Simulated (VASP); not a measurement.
# MoSe2 in VASP: a series of runs

The runs below take MoSe2 through single point, with PBE+D3(BJ).

Everything below comes from runs of VASP 6.6.1. Logs are shortened: lines on timing, memory, paths and dates and some standing lists are left out, and cuts for length are marked.

## (1) The cell of the first run

The cell holds a slab with vacuum, 3 atoms: a = 3.238 Å, b = 3.238 Å, c = 32.683 Å, α = 90.00°, β = 90.00°, γ = 120.00°.

## (2) Single point, PBE+D3(BJ)

INCAR reads:

```
SYSTEM = MoSe2
PREC = Accurate
ENCUT = 400
EDIFF = 1E-6
ISMEAR = 0
SIGMA = 0.02
LREAL = .FALSE.
LASPH = .TRUE.
NELM = 120
ALGO = Normal
ISIF = 2
LWAVE = .FALSE.
LCHARG = .TRUE.
LDIPOL = .TRUE.
IDIPOL = 3
DIPOL = 0.5 0.5 0.500
GGA = PE
IVDW = 12
LELF = .TRUE.
LVHAR = .TRUE.
LVACPOTAV = .TRUE.
NBANDS = 20
GGA_COMPAT = .FALSE.
NELMDL = -8
```

KPOINTS reads:

```
Automatic mesh
0
G
  9 9 1
  0 0 0
```

POSCAR reads:

```
MoSe2
1.0
    3.2380000000      0.0000000000      0.0000000000
   -1.6190000000      2.8041902575      0.0000000000
    0.0000000000      0.0000000000     32.6832869434
Se Mo
2 1
Direct
    0.3333333333      0.6666666667      0.4460772329
    0.3333333333      0.6666666667      0.5538999254
    0.0000000000      0.0000000000      0.4999876001
```

Potentials or basis: VASP PAW PBE potentials, release 64 (Se, Mo_sv).

The run is started by

```bash
$ cat potpaw_PBE.64/Se/POTCAR potpaw_PBE.64/Mo_sv/POTCAR > POTCAR
$ mpirun -np 1 vasp_std > vasp.out
```

OUTCAR:

```text
SYSTEM = MoSe2
   PREC = Accurate
   ENCUT = 400
   EDIFF = 1E-6
   ISMEAR = 0
   LREAL = .FALSE.
   LASPH = .TRUE.
   NELM = 120
   ISIF = 2
   GGA = PE
   IVDW = 12
   NELMDL = -8
 IVDW          = 12

 ion  position               nearest neighbor table
   1  0.333  0.667  0.446-   3 2.57   3 2.57   3 2.57
   2  0.333  0.667  0.554-   3 2.57   3 2.57   3 2.57
   3  0.000  0.000  0.500-   1 2.57   1 2.57   1 2.57   2 2.57   2 2.57   2 2.57

  LATTYP: Found a hexagonal cell.
 ALAT       =     3.2380000000
 C/A-ratio  =    10.0936648991

  Lattice vectors:

 A1 = (   3.2380000000,   0.0000000000,   0.0000000000)
 A2 = (  -1.6190000000,   2.8041902575,   0.0000000000)
 A3 = (   0.0000000000,   0.0000000000,  32.6832869434)

Analysis of symmetry for initial positions (statically):
=====================================================================
 Subroutine PRICEL returns:
 Original cell was already a primitive cell.

 Routine SETGRP: Setting up the symmetry group for a
 hexagonal supercell.

 Subroutine GETGRP returns: Found 12 space group operations
 (whereof  6 operations were pure point group operations)
 out of a pool of 24 trial point group operations.

The static configuration has the point symmetry C_3v.
 The point group associated with its full space group is D_3h.

Analysis of symmetry for dynamics (positions and initial velocities):
=====================================================================
 Subroutine PRICEL returns:
 Original cell was already a primitive cell.

 Routine SETGRP: Setting up the symmetry group for a
 hexagonal supercell.

 Subroutine GETGRP returns: Found 12 space group operations
 (whereof  6 operations were pure point group operations)
 out of a pool of 24 trial point group operations.

The dynamic configuration has the point symmetry C_3v.
 The point group associated with its full space group is D_3h.

 Subroutine INISYM returns: Found 12 space group operations
 (whereof  6 operations are pure point group operations),
 and found     1 'primitive' translations

----------------------------------------------------------------------------------------

                                     Primitive cell

  volume of cell :     296.7632

  direct lattice vectors                    reciprocal lattice vectors
     3.238000000  0.000000000  0.000000000     0.308832613  0.178304592  0.000000000
    -1.619000000  2.804190258  0.000000000     0.000000000  0.356609184  0.000000000
     0.000000000  0.000000000 32.683286943     0.000000000  0.000000000  0.030596678

  length of vectors
     3.238000000  3.238000000 32.683286943     0.356609184  0.356609184  0.030596678

  position of ions in fractional coordinates (direct lattice)
     0.333333333  0.666666667  0.446077233
     0.333333333  0.666666667  0.553899925
     0.000000000  0.000000000  0.499987600

  ion indices of the primitive-cell ions
   primitive index   ion index
                 1           1
                 2           2
                 3           3

----------------------------------------------------------------------------------------

 KPOINTS: Automatic mesh

Automatic generation of k-mesh.
 Grid dimensions read from file:
 generate k-points for:    9    9    1

 Generating k-lattice:

  Cartesian coordinates                     Fractional coordinates (reciprocal lattice)
     0.034314735  0.019811621  0.000000000     0.111111111  0.000000000  0.000000000
     0.000000000  0.039623243  0.000000000     0.000000000  0.111111111  0.000000000
     0.000000000  0.000000000  0.030596678     0.000000000  0.000000000  1.000000000

  Length of vectors
     0.039623243  0.039623243  0.030596678

  Shift w.r.t. Gamma in fractional coordinates (k-lattice)
     0.000000000  0.000000000  0.000000000

 Subroutine IBZKPT returns following result:
 ===========================================

 Found     12 irreducible k-points:

 Following reciprocal coordinates:
            Coordinates               Weight
  0.000000  0.000000  0.000000      1.000000
  0.111111 -0.000000  0.000000      6.000000
  0.222222  0.000000  0.000000      6.000000
  0.333333  0.000000  0.000000      6.000000
  0.444444  0.000000  0.000000      6.000000
  0.111111  0.111111  0.000000      6.000000
  0.222222  0.111111  0.000000     12.000000
  0.333333  0.111111  0.000000     12.000000
  0.444444  0.111111  0.000000      6.000000
  0.222222  0.222222  0.000000      6.000000
  0.333333  0.222222  0.000000     12.000000
  0.333333  0.333333  0.000000      2.000000
   k-points           NKPTS =     12   k-points in BZ     NKDIM =     12   number of bands    NBANDS=     20
   number of dos      NEDOS =    301   number of ions     NIONS =      3
   total plane-waves  NPLWV = 124416
   dimension x,y,z NGX =    24 NGY =   24 NGZ =  216
   dimension x,y,z NGXF=    48 NGYF=   48 NGZF=  432
   ions per type =               2   1
   NGX,Y,Z   is equivalent  to a cutoff of  12.32, 12.32, 10.99 a.u.
   NGXF,Y,Z  is equivalent  to a cutoff of  24.64, 24.64, 21.97 a.u.
 SYSTEM =  MoSe2
   PREC   = accura    normal or accurate (medium, high low for compatibility)
   ISTART =      0    job   : 0-new  1-cont  2-samecut
   ICHARG =      2    charge: 1-file 2-atom 10-const
   ISPIN  =      1    spin polarized calculation?
   LNONCOLLINEAR =      F non collinear calculations
   LSORBIT =      F    spin-orbit coupling
   LASPH  =      T    aspherical Exc in radial PAW
   ENCUT  =  400.0 eV  29.40 Ry    5.42 a.u.   5.28  5.28 53.30*2*pi/ulx,y,z
   NELM   =    120;   NELMIN=  2; NELMDL= -8     # of ELM steps
   EDIFF  = 0.1E-05   stopping-criterion for ELM
   LREAL  =      F    real-space projection
   EDIFFG = 0.1E-04   stopping-criterion for IOM
   NSW    =      0    number of steps for IOM
   IBRION =     -1    ionic relax: 0-MD 1-quasi-New 2-CG
   NFREE  =      0    steps in history (QN), initial steepest desc. (CG)
   ISIF   =      2    stress and relaxation
   ISYM   =      2    0-nonsym 1-usesym 2-fastsym
   POTIM  = 0.5000    time-step for ionic-motion
   TEBEG  =    0.0;   TEEND  =   0.0 temperature during run
   PSTRESS=    0.0 pullay stress
   NELECT =      26.0000    total number of electrons
   NUPDOWN=      -1.0000    fix difference up-down
   EMIN   =  10.00;   EMAX   =-10.00  energy-range for DOS
   EFERMI =   0.00;   METHOD = LEGACY
   ISMEAR =     0;   SIGMA  =   0.02  broadening in eV -4-tet -1-fermi 0-gaus
   EFERMI_NEDOS =   21; number of points for ismear=-14 and -15
   IALGO  =     38    algorithm
   IMIX   =      4    mixing-type and parameters
     AMIX     =   0.40;   BMIX     =  1.00
     AMIX_MAG =   1.60;   BMIX_MAG =  1.00
  volume/ion in A,a.u.               =      98.92       667.55
  Fermi-wavevector in a.u.,A,eV,Ry     =   0.727103  1.374025  7.193111  0.528679
  Thomas-Fermi vector in A             =   1.818243
   LORBIT       =      0    0 simple, 1 ext, 2 COOP (PROOUT), +10 PAW based schemes
   GGA     = PE    functional components
   LHFCALC =     F    Hartree Fock is set to
   AEXX    =    0.0000 exact exchange contribution
   IVDW    =    12    specifies the selected vdW correction
   LEPSILON=     F    determine dielectric tensor
   LRPA    =     F    only Hartree local field effects (RPA)
 non-spin polarized calculation
 Gauss-broadening in eV      SIGMA  =   0.02
  energy-cutoff  :      400.00
  volume of cell :      296.76
 maximum number of plane-waves:      5420
 NGX is ok and might be reduce to    24
   NGX = 11   NGY = 11   NGZ =107

 dipolmoment           0.000000      0.000000      0.000000 electrons x Angstroem

 number of electron      26.0000005 magnetization

 dipolmoment           0.000000      0.000000     -0.000453 electrons x Angstroem

 Free energy of the ion-electron system (eV)
  ---------------------------------------------------
  ext. energy  EPLUGINS =         0.00000000
  ---------------------------------------------------
  free energy    TOTEN  =       -19.87615271 eV

  energy without entropy =      -19.87615271  energy(sigma->0) =      -19.87615271

 E-fermi :  -2.7216     XC(G=0):  -2.5344

 val. band max:       -2.8278182440   @ k =   0.3333   0.3333   0.0000
 cond. band min:      -1.4863235669   @ k =   0.2222   0.1111   0.0000
 fundamental gap:      1.3414946771
 Fermi energy:        -2.7215692639

 k-point     1 :       0.0000    0.0000    0.0000
  band No.  band energies     occupation
      1     -63.6865      2.00000
      2     -37.8671      2.00000
      3     -37.6082      2.00000
      4     -37.6082      2.00000
      5     -17.1227      2.00000
      6     -16.3107      2.00000
[... 12 lines left out ...]
     19       1.9033      0.00000
     20       2.3264      0.00000

 k-point     2 :       0.1111   -0.0000    0.0000
  band No.  band energies     occupation
      1     -63.6831      2.00000
      2     -37.8601      2.00000
      3     -37.6439      2.00000
      4     -37.6167      2.00000
      5     -16.9448      2.00000
      6     -16.1981      2.00000
[... 12 lines left out ...]
     19       2.1531      0.00000
     20       2.5702      0.00000

 k-point     3 :       0.2222    0.0000    0.0000
  band No.  band energies     occupation
      1     -63.6746      2.00000
      2     -37.8424      2.00000
      3     -37.7321      2.00000
      4     -37.6373      2.00000
      5     -16.4506      2.00000
      6     -15.8869      2.00000
[... 12 lines left out ...]
     19       2.8504      0.00000
     20       3.2742      0.00000

 k-point     4 :       0.3333    0.0000    0.0000
  band No.  band energies     occupation
      1     -63.6649      2.00000
      2     -37.8309      2.00000
      3     -37.8221      2.00000
      4     -37.6607      2.00000
      5     -15.7792      2.00000
      6     -15.4724      2.00000
[... 153 lines left out ...]
 k-point    11 :       0.3333    0.2222    0.0000
  band No.  band energies     occupation
      1     -63.6557      2.00000
      2     -37.8591      2.00000
      3     -37.8031      2.00000
      4     -37.7474      2.00000
      5     -15.0133      2.00000
      6     -14.9942      2.00000
[... 12 lines left out ...]
     19       4.9304      0.00000
     20       5.3659      0.00000

 k-point    12 :       0.3333    0.3333    0.0000
  band No.  band energies     occupation
      1     -63.6540      2.00000
      2     -37.8272      2.00000
      3     -37.8008      2.00000
      4     -37.7997      2.00000
      5     -14.8927      2.00000
      6     -14.8584      2.00000
[... 12 lines left out ...]
     19       3.8177      0.00000
     20       5.9214      0.00000

------------------------ aborting loop because EDIFF is reached ----------------------------------------

 vacuum level on the upper side and lower side of the slab       (xc-potential included)        -0.146        -0.140

 Edisp (eV)   -1.05035

 E8    (eV) :    -0.4821

  FORCE on cell =-STRESS in cart. coord.  units (eV):
  Direction    XX          YY          ZZ          XY          YZ          ZX
  --------------------------------------------------------------------------------------
  -------------------------------------------------------------------------------------
  Total      -0.15872    -0.15872    -3.75949     0.00000     0.00000     0.00000
  in kB      -0.85689    -0.85689   -20.29686     0.00000     0.00000     0.00000
  external pressure =       -7.34 kB  Pullay stress =        0.00 kB

 VOLUME and BASIS-vectors are now :
 -----------------------------------------------------------------------------
  energy-cutoff  :      400.00
  volume of cell :      296.76
      direct lattice vectors                 reciprocal lattice vectors
     3.238000000  0.000000000  0.000000000     0.308832613  0.178304592  0.000000000
    -1.619000000  2.804190258  0.000000000     0.000000000  0.356609184  0.000000000
     0.000000000  0.000000000 32.683286943     0.000000000  0.000000000  0.030596678

 POSITION                                       TOTAL-FORCE (eV/Angst)
 -----------------------------------------------------------------------------------
     -0.00000      1.86946     14.57927        -0.000000     -0.000000      1.032113
     -0.00000      1.86946     18.10327        -0.000000     -0.000000     -1.032113
      0.00000      0.00000     16.34124         0.000000      0.000000     -0.000000
 -----------------------------------------------------------------------------------
    total drift:                                0.000000     -0.000000     -0.050186

  FREE ENERGIE OF THE ION-ELECTRON SYSTEM (eV)
  ---------------------------------------------------
  free  energy   TOTEN  =       -20.9264993114 eV

  energy  without entropy=      -20.9264993114  energy(sigma->0) =      -20.92649931

 vacuum level on the upper side and lower side of the slab         2.292         2.301
```

Wall time 61 s (1 thread of AMD EPYC 9R45 (Zen 5), shared host); peak memory 0.32 GiB.

Results:

| Property | Result |
| --- | --- |
| Free energy | -20.9265 eV |
| Largest force | 1.032 eV/Å |
| Band gap on the k mesh | 1.34 eV (least direct gap 1.77 eV) |
| Dispersion energy per atom | -0.350 eV |
| Ionisation potential of the upper face | 5.12 eV |

Forces in eV/Å, atoms in the order of the input:
```
Se   0.000  0.000  1.032
Se   0.000  0.000 -1.032
Mo   0.000  0.000  0.000
```

## (3) Single point, PBE+D3(BJ)

This run uses another cell than the first one.

INCAR reads:

```
SYSTEM = MoSe2
PREC     = Accurate       ! precision mode
ENCUT    = 400            ! plane-wave cutoff, eV
EDIFF    = 1E-6           ! SCF threshold, eV
ISMEAR   = 0              ! smearing method
SIGMA    = 0.02           ! smearing width, eV
LREAL    = .False.        ! projectors in reciprocal space
LASPH    = .True.         ! aspherical terms in the spheres
NELM     = 120            ! most SCF steps
ALGO     = Normal         ! electronic algorithm
ISIF     = 2              ! what is computed and relaxed
LWAVE    = .False.        ! write WAVECAR
LCHARG   = .False.        ! write CHGCAR
LDIPOL   = .True.       
IDIPOL   = 3            
DIPOL    = 0.5 0.5 0.500
GGA      = PE             ! functional
IVDW     = 12             ! dispersion correction
NBANDS   = 20             ! bands
GGA_COMPAT= .False.      
NELMDL   = -8
```

KPOINTS reads:

```
Automatic mesh
0
Gamma
  9 9 1
  0 0 0
```

POSCAR reads:

```
MoSe2
1.0
    3.2820000000      0.0000000000      0.0000000000
   -1.6410000000      2.8422953752      0.0000000000
    0.0000000000      0.0000000000     32.6832869434
Se Mo
2 1
Direct
    0.3333333333      0.6666666667      0.4514010548
    0.3333333333      0.6666666667      0.5485761035
    0.0000000000      0.0000000000      0.4999876968
```

Potentials or basis: VASP PAW PBE potentials, release 64 (Se, Mo_sv).

The run is started by

```bash
$ cat potpaw_PBE.64/Se/POTCAR potpaw_PBE.64/Mo_sv/POTCAR > POTCAR
$ mpirun -np 1 vasp_std > vasp.out
```

It took 58 s on 1 thread of AMD EPYC 9R45 (Zen 5), shared host; peak memory 0.33 GiB.

The run converged. Its results:

```
Free energy                : -20.8735 eV
Largest force              : 1.661 eV/Å
Band gap on the k mesh     : 1.43 eV
Dispersion energy per atom : -0.354 eV
```

Forces in eV/Å, atoms in the order of the input:
```
Se   0.000  0.000 -1.661
Se   0.000  0.000  1.661
Mo   0.000  0.000  0.000
```

Levels at points of the mesh, in eV from the valence-band top:
```
           k point  band 10  band 11  band 12  band 13  band 14  band 15  band 16  band 17
(0.00, 0.00, 0.00)    -1.60    -1.34    -1.34     0.00     3.09     3.09     3.50     3.50
```

## (4) Single point, PBE+D3(BJ)

This run uses another cell than the first one.

INCAR reads:

```
PREC = Accurate
ENCUT = 400
EDIFF = 1E-6
ISMEAR = 0
SIGMA = 0.02
LREAL = False
LASPH = True
NELM = 120
ALGO = Normal
ISIF = 2
LWAVE = False
LCHARG = True
LDIPOL = True
IDIPOL = 3
DIPOL = 0.5 0.5 0.500
GGA = PE
IVDW = 12
LELF = True
LVHAR = True
LVACPOTAV = True
NBANDS = 20
GGA_COMPAT = False
NELMDL = -8
```

KPOINTS reads:

```
regular mesh
0
Gamma
  9 9 1
```

POSCAR reads:

```
MoSe2
1.0
    3.2820000000      0.0000000000      0.0000000000
   -1.6410000000      2.8422953752      0.0000000000
    0.0000000000      0.0000000000     32.6832869434
Se Mo
2 1
Direct
    0.3333333333      0.6666666667      0.4496264475
    0.3333333333      0.6666666667      0.5503507108
    0.0000000000      0.0000000000      0.4999876645
```

The run is started by

```bash
$ cat potpaw_PBE.64/Se/POTCAR potpaw_PBE.64/Mo_sv/POTCAR > POTCAR
$ mpirun -np 1 vasp_std > vasp.out
```

Run time: 59 s. Hardware: 1 thread of AMD EPYC 9R45 (Zen 5), shared host; peak memory 0.33 GiB.

Results (log left out):

```yaml
Free_energy: -20.9995 eV
Largest_force: 0.540 eV/Å
Band_gap_on_the_k_mesh: 1.52 eV
Dispersion_energy_per_atom: -0.350 eV
Ionisation_potential_of_the_upper_face: 5.34 eV
```

Forces in eV/Å, atoms in the order of the input:
```
Se   0.000  0.000 -0.540
Se   0.000  0.000  0.540
Mo   0.000  0.000  0.000
```

Levels at points of the mesh, in eV from the valence-band top:
```csv
k point,band 9,band 10,band 11,band 12,band 13,band 14,band 15,band 16,band 17,band 18
"(0.00, 0.00, 0.00)",-2.22,-1.84,-1.19,-1.19,-0.25,2.98,2.98,3.26,3.26,4.72
```

## (5) Summary

| cell | gap on the mesh (eV) | largest force (eV/Å) |
| --- | --- | --- |
| a = 3.238, b = 3.238, c = 32.683 Å, angles 90.0, 90.0, 120.0°, 3 atoms, atomic positions A | 1.34 | 1.03 |
| a = 3.282, b = 3.282, c = 32.683 Å, angles 90.0, 90.0, 120.0°, 3 atoms, atomic positions B | 1.43 | 1.66 |
| a = 3.282, b = 3.282, c = 32.683 Å, angles 90.0, 90.0, 120.0°, 3 atoms, atomic positions C | 1.52 | 0.54 |

Alike in all rows: task single point; level PBE+D3(BJ); potentials or basis VASP PAW PBE potentials, release 64 (Se, Mo_sv); no spin polarisation; k mesh 9 × 9 × 1; cutoff (eV) 400; smearing gaussian 0.02 eV.

Absolute energies hang on the potentials; compare differences alone.
